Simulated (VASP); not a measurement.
A run of VASP 6.6.1 is set up as follows.

INCAR

```
SYSTEM = GaP
ALGO = Normal
EDIFF = 1E-8
ENCUT = 500
GGA = PE
GGA_COMPAT = .False.
IBRION = 8
ISIF = 2
ISMEAR = 0
LASPH = .True.
LCHARG = .True.
LREAL = .False.
LWAVE = .False.
NELM = 120
NSW = 1
PREC = Accurate
SIGMA = 0.01
```

File KPOINTS:

```
k-points
0
Gamma
  8 8 8
  0 0 0
```

The input POSCAR:

```
GaP
1.0
    0.0000000000      2.7529784786      2.7529784786
    2.7529784786      0.0000000000      2.7529784786
    2.7529784786      2.7529784786      0.0000000000
Ga P
1 1
Direct
    0.0000000000      0.0000000000      0.0000000000
    0.2500000000      0.2500000000      0.2500000000
```

Potentials or basis: VASP PAW PBE potentials, release 64 (Ga_d, P).

The run is started by

```sh
$ cat potpaw_PBE.64/Ga_d/POTCAR potpaw_PBE.64/P/POTCAR > POTCAR
$ mpirun -np 1 vasp_std > vasp.out
```

(1) What does it give for the highest phonon frequency at Γ, LO-TO splitting left out?

Results:

(1) 344 cm⁻¹.

The PBE phonon run behind this took 3.4 min of wall time on one MPI rank of Intel Xeon 8481C. The host was shared, so the time is rough.
